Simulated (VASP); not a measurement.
# Fe: single point with r2SCAN

The system is Fe.

```
CELL_PARAMETERS angstrom
3.67788 0.00000 0.00000
-1.83894 3.18513 0.00000
0.00000 0.00000 4.19471
ATOMIC_POSITIONS crystal
Fe 0.00000 0.00000 0.25000
Fe 0.00000 0.00000 0.75000
Fe 0.33333 0.66667 0.75000
Fe 0.66667 0.33333 0.25000
```

This isn't the form of Fe at room conditions, which is bcc.

* Program: VASP 6.6.1
* Task: single point
* Functional: r2SCAN
* Potentials or basis: VASP PAW PBE potentials, release 64 (Fe_sv)
* Cutoff: 760 eV
* k mesh: 6 × 6 × 4
* Occupations: gaussian, width 0.1 eV
* Spin: no spin polarisation
* Dipole correction: no
* Further INCAR settings: ALGO = Normal; EDIFF = 1e-06; NBANDS = 40

```yaml
Pressure: -0.5 GPa
Band_gap_on_the_k_mesh: zero (bands 32 and 33 overlap by 1.00 eV)
```

Stress tensor (GPa, compression positive):
```
-0.53  0.00  0.00
 0.00 -0.53  0.00
 0.00  0.00 -0.36
```

Levels at points of the mesh, in eV from the Fermi level:
| k point | band 28 | band 29 | band 30 | band 31 | band 32 | band 33 | band 34 | band 35 | band 36 | band 37 |
| --- | --- | --- | --- | --- | --- | --- | --- | --- | --- | --- |
| (0.00, 0.00, 0.00) | -1.53 | -1.53 | -1.30 | -1.30 | -0.63 | -0.20 | 0.27 | 0.27 | 0.53 | 0.53 |
| (0.50, 0.00, 0.00) | -1.89 | -0.75 | -0.27 | -0.24 | 0.35 | 0.50 | 0.61 | 0.68 | 0.89 | 1.47 |
| (0.00, 0.00, 0.50) | -2.21 | -1.11 | -1.11 | -1.11 | -1.11 | -0.30 | -0.30 | -0.03 | -0.03 | -0.03 |
| (0.50, 0.00, 0.50) | -2.56 | -1.12 | -1.12 | 0.20 | 0.20 | 0.32 | 0.32 | 0.62 | 0.62 | 0.82 |

Wall time 4.8 min on 1 thread of AMD EPYC 7R13 Processor (Zen 3), on a shared host, peak memory 0.21 GiB.

Caveat: the k points lie up to 0.37 Å⁻¹ apart, too coarse for converged energies and pressures of a metal; the PAW data sets were made with another functional, which shifts forces and pressure a little; the run has no spin polarisation. Spin polarisation is off, so any magnetic state and its effect on volume and gap are missing.
